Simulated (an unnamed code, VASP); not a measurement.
Two plane-wave programs on Be2C

```
CELL_PARAMETERS angstrom
0.00000 2.20197 2.15957
2.20197 0.00000 2.15957
2.20197 2.20197 0.00000
ATOMIC_POSITIONS crystal
C 0.00000 0.00000 0.00000
Be 0.25000 0.25000 0.25000
Be 0.75000 0.75000 0.75000
```

Change from the starting cell: epitaxial_xy strain +1.9%.

Alike in both runs: task single point; functional PBE; k mesh 10 × 10 × 10; occupations fermi-dirac, width 0.02 eV; no spin polarisation.

|  | VASP | unnamed code |
| --- | --- | --- |
| version | VASP 6.6.1 | unnamed code |
| potentials or method | VASP PAW PBE potentials, release 64 (C, Be) | plane waves, PAW |
| plane-wave cutoff (eV) | 600 | 420 |
| valence electrons in the cell | 8 | 8 |

```tsv
	VASP	unnamed code	unnamed code less VASP
gap on the k mesh at the Fermi level (eV)	0.87	0.88	+0.012
pressure (GPa)	-5.9	-6.2	-0.23
traceless stress, the component that is largest in VASP (GPa)	6.83	6.84	+0.008
```
